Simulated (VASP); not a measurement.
Set up this calculation in VASP 6.6.1, as the native input.

```
Task                   : single point
Functional             : PBE
Dispersion             : D3(BJ)
Potentials or basis    : VASP PAW PBE potentials, release 64 (S, Pt)
Cutoff                 : 520 eV
k mesh                 : 9 × 9 × 1
Occupations            : gaussian, width 0.02 eV
Spin                   : no spin polarisation
Dipole correction      : yes
Further INCAR settings : ALGO = Normal; EDIFF = 1e-06; NBANDS = 18
```

The structure of PtS2 lies in POSCAR:

```
PtS2
1.0
    3.4940000000      0.0000000000      0.0000000000
   -1.7470000000      3.0258927608      0.0000000000
    0.0000000000      0.0000000000     30.8254864268
S Pt
2 1
Direct
    0.6666666667      0.3333333333      0.4597086650
    0.3333333333      0.6666666667      0.5402913350
    0.0000000000      0.0000000000      0.5000000000
```

The input as run:

INCAR

```
SYSTEM = PtS2
ALGO = Normal
DIPOL = 0.5 0.5 0.500
EDIFF = 1E-6
ENCUT = 520
GGA = PE
IDIPOL = 3
ISIF = 2
ISMEAR = 0
IVDW = 12
LASPH = .True.
LCHARG = .False.
LDIPOL = .True.
LREAL = .False.
LWAVE = .False.
NBANDS = 18
NELM = 80
PREC = Accurate
SIGMA = 0.02
```

KPOINTS

```
k-points
0
Gamma
  9 9 1
  0 0 0
```

Potentials or basis: VASP PAW PBE potentials, release 64 (S, Pt).

Launch:

```bash
$ cat potpaw_PBE.64/S/POTCAR potpaw_PBE.64/Pt/POTCAR > POTCAR
$ mpirun -np 1 vasp_std > vasp.out
```

Results of the run:

```json
{"Largest force": "0.324 eV/Å", "Band gap on the k mesh": "1.89 eV (least direct gap 1.98 eV)", "Dispersion energy per atom": "-0.284 eV"}
```

Caveat: spin-orbit coupling is left out, which moves the levels of the heavy elements.

Run time: 95 s on 1 thread of AMD EPYC 9R45 96-Core Processor (Zen 5), with other jobs on the host, peak memory 0.44 GiB.
